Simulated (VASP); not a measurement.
HC12, 13 atoms in the cell. The cell holds a slab with vacuum, 13 atoms: a = 4.931 Å, b = 4.010 Å, c = 21.601 Å, α = 90.00°, β = 90.00°, γ = 90.00°. 

* Program: VASP 6.6.1
* Task: single point
* Functional: PBE
* Dispersion: D3(BJ)
* Potentials or basis: VASP PAW PBE potentials, release 64 (C, H)
* Cutoff: 520 eV
* k mesh: 6 × 7 × 1
* Occupations: gaussian, width 0.05 eV
* Spin: collinear spin
* Starting moments: [0.0, 0.0, 0.0, 0.0, 0.0, 0.0, 0.0, 0.0, 0.0, 0.0, 0.0, 0.0, 1.0] μB
* Dipole correction: yes
* Further INCAR settings: ALGO = Normal; EDIFF = 1e-07; NBANDS = 40

Potentials or basis: VASP PAW PBE potentials, release 64 (C, H).

Command:

```console
$ cat potpaw_PBE.64/C/POTCAR potpaw_PBE.64/H/POTCAR > POTCAR
$ mpirun -np 4 vasp_std > vasp.out
```

Hardware: 4 MPI ranks on AMD EPYC 7R43 64-Core Processor (Zen 3) (shared host).

Question: Estimate the wall time of this run.

Answer: It took 16 min on 4 MPI ranks on AMD EPYC 7R43 64-Core Processor (Zen 3), on a shared host, peak memory 0.94 GiB a rank. Counts: scf iterations 43, k points 22.
